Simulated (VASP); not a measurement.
Input of a VASP 6.6.1 run:

File INCAR:

```
PREC = Accurate
ENCUT = 520
EDIFF = 1E-7
ISMEAR = -1
SIGMA = 0.05
LREAL = False
LASPH = True
NELM = 150
ALGO = Normal
ISIF = 2
LWAVE = False
LCHARG = False
ISPIN = 2
MAGMOM = 1
LORBIT = 11
LMAXMIX = 4
GGA = B5
ALDAX = 1.0
AGGAX = 1.0
AGGAC = 1.0
ALDAC = 0.0
NBANDS = 15
```

Contents of KPOINTS:

```
regular mesh
0
Gamma
  22 22 22
```

File POSCAR:

```
Pt
1.0
    0.0000000000      2.0781764367      2.0781764367
    2.0781764367      0.0000000000      2.0781764367
    2.0781764367      2.0781764367      0.0000000000
Pt
1
Direct
    0.0000000000      0.0000000000      0.0000000000
```

Potentials or basis: VASP PAW PBE potentials, release 64 (Pt).

Launch:

```console
$ cat potpaw_PBE.64/Pt/POTCAR > POTCAR
$ mpirun -np 1 vasp_std > vasp.out
```

(1) Predict the band gap on the k mesh.

(2) Predict the pressure.

(3) Predict the net moment.

Results:

(1) zero (filled and empty bands overlap).

(2) -11.6 GPa.

(3) 0.00 μB per cell.

Caveat: the cell stands under tension; the PAW data sets were made with another functional, which shifts forces and pressure a little; spin-orbit coupling is left out, which moves the levels of the heavy elements.

Timing: the BLYP single point behind this took 64 s on one MPI rank of Intel Xeon 6975P-C (Granite Rapids). The host was shared with other jobs, which can slow a run.
